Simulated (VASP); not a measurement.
Al2Cu: elastic constants with LDA

The system is Al2Cu.

```xyz
3
Lattice="-1.9635 1.9635 2.7768 1.9635 -1.9635 2.7768 1.9635 1.9635 -2.7768" Properties=species:S:1:pos:R:3 pbc="T T T"
Al    0.0000    1.9635    1.3884
Al    1.9635    0.0000    1.3884
Cu    0.0000    0.0000    2.7768
```

* Program: VASP 6.6.1
* Task: elastic constants
* Functional: LDA
* Potentials or basis: VASP PAW LDA potentials, release 64 (Al, Cu)
* Cutoff: 600 eV
* k mesh: 16 × 16 × 16
* Occupations: fermi-dirac, width 0.15 eV
* Spin: no spin polarisation
* Dipole correction: no
* Ions in elastic constants: relaxed
* Further INCAR settings: ALGO = Normal; EDIFF = 1e-08; NBANDS = 16; IBRION = 6; POTIM = 0.015; NSW = 1; ISIF = 3

The voigt bulk modulus is 145 GPa. The highest phonon frequency at Γ is 331 cm⁻¹.

Phonon frequencies in cm⁻¹ (negative: imaginary):
```tsv
q point	frequencies
(0.000, 0.000, 0.000)	0 0 0 302 302 302 331 331 331
```

Elastic tensor in Voigt notation (GPa, in the Cartesian axes of the cell as first typed):
```
243  90 103   0   0   0
 90 243 103   0   0   0
103 103 230   0   0   0
  0   0   0  77   0   0
  0   0   0   0  77   0
  0   0   0   0   0  64
```

Clamped-ion elastic tensor (GPa):
```
275  58 103   0   0   0
 58 275 103   0   0   0
103 103 230   0   0   0
  0   0   0 108   0   0
  0   0   0   0 108   0
  0   0   0   0   0  64
```

Wall time 73 min on 1 thread of AMD EPYC 9R45 96-Core Processor (Zen 5) (shared host), peak memory 1.3 GiB.

Note on the elastic constants: the cell is under a pressure of 8.4 GPa, the mean of the first three numbers on the first "in kB" line of OUTCAR. By the convention of its IBRION = 6 tables, VASP leaves the pressure out of the nine constants of the upper-left block (C11, C12, …, C33). The slopes of stress against strain, which give the moduli and decide stability, include it. So 8.4 GPa was added to those nine, and the others, such as C44, are unchanged. That makes C11 243 GPa in place of 235, and the Voigt bulk modulus 145 GPa in place of 137.

Caveat: the cell is under stress, which shifts elastic constants.
